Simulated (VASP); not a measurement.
Write the native input for VASP 6.6.1 that does the following.

- Task: single point
- Functional: RPBE
- Potentials or basis: VASP PAW PBE potentials, release 64 (Fe)
- Cutoff: 520 eV
- k mesh: 17 × 17 × 8
- Occupations: fermi-dirac, width 0.05 eV
- Spin: collinear spin, ferromagnetic start
- Starting moments: [2.635, 2.635] μB
- Dipole correction: no
- Further INCAR settings: ALGO = Normal; EDIFF = 1e-06; NBANDS = 19

The structure of Fe lies in POSCAR:

```
Fe
1.0
   -1.6493257877      1.6494805255      1.2587177802
    1.6494805255     -1.6493257877      1.2587177802
    3.0927607427      3.0927607427     -1.2584343776
Fe
2
Direct
    0.0000173639      0.9999826361      1.0000000000
    0.7499826361      0.2500173639      0.5000000000
```

The input as run:

INCAR

```
SYSTEM = Fe
ALGO = Normal ; EDIFF = 1E-6
ENCUT = 520 ; GGA = RP
ISIF = 2 ; ISMEAR = -1
ISPIN = 2 ; LASPH = .True.
LCHARG = .False. ; LMAXMIX = 4
LORBIT = 11 ; LREAL = .False.
LWAVE = .False. ; MAGMOM = 2.635 2.635
NBANDS = 19 ; NELM = 150
PREC = Accurate ; SIGMA = 0.05
```

KPOINTS

```
k-points
0
Gamma
  17 17 8
  0 0 0
```

Potentials or basis: VASP PAW PBE potentials, release 64 (Fe).

Command:

```bash
$ cat potpaw_PBE.64/Fe/POTCAR > POTCAR
$ mpirun -np 1 vasp_std > vasp.out
```

It gave:

| Quantity | Value |
| --- | --- |
| Pressure | -5.2 GPa |
| Net moment | 5.25 μB per cell |
| Site moments | Fe +2.65 μB |
| Valence electrons inside the program's atomic spheres | Fe 7.05 |

Caveat: the cell stands under tension; the PAW data sets were made with another functional, which shifts forces and pressure a little.

It took 12 min on 1 thread of Intel Xeon 8259CL, on a shared host, peak memory 0.49 GiB.
